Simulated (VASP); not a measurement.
Wanted: the native input for a VASP 6.6.1 run.

```
Task                   : single point
Functional             : PBE
Potentials or basis    : VASP PAW PBE potentials, release 64 (In_d, Te, H)
Cutoff                 : 520 eV
k mesh                 : 6 × 6 × 6
Occupations            : gaussian, width 0.1 eV
Spin                   : no spin polarisation
Dipole correction      : no
Further INCAR settings : ALGO = Normal; EDIFF = 1e-06; NBANDS = 25
```

The structure of In2TeH2 lies in POSCAR:

```
In2TeH2
1.0
   -2.1627948200      2.1627948200      5.5353129500
    2.1627948200     -2.1627948200      5.5353129500
    2.1627948200      2.1627948200     -5.5353129500
In Te H
2 1 2
Direct
    0.7500000000      0.2500000000      0.5000000000
    0.2500000000      0.7500000000      0.5000000000
    0.0000000000      0.0000000000      0.0000000000
    0.6145864100      0.6145864100      0.0000000000
    0.3854135900      0.3854135900      0.0000000000
```

The cell was generated, and may not be a known phase.

One way to write it, as run:

INCAR

```
SYSTEM = In2TeH2
PREC = Accurate
ENCUT = 520
EDIFF = 1E-6
ISMEAR = 0
SIGMA = 0.1
LREAL = .False.
LASPH = .True.
NELM = 60
ALGO = Normal
ISIF = 2
LWAVE = .False.
LCHARG = .False.
GGA = PE
NBANDS = 25
```

KPOINTS

```
regular mesh
0
Gamma
  6 6 6
  0 0 0
```

Potentials or basis: VASP PAW PBE potentials, release 64 (In_d, Te, H).

Command:

```console
$ cat potpaw_PBE.64/In_d/POTCAR potpaw_PBE.64/Te/POTCAR potpaw_PBE.64/H/POTCAR > POTCAR
$ mpirun -np 1 vasp_std > vasp.out
```

It gave:

```
Pressure               : -2.8 GPa
Largest force          : 0.641 eV/Å
Band gap on the k mesh : zero (bands 17 and 18 overlap by 1.82 eV)
```

Caveat: the stress differs along the axes, from -8 to 0 GPa; spin-orbit coupling is left out, which moves the levels of the heavy elements.

It took 75 s on 1 thread of AMD EPYC 9R45 96-Core Processor (Zen 5) (shared host), peak memory 0.33 GiB.
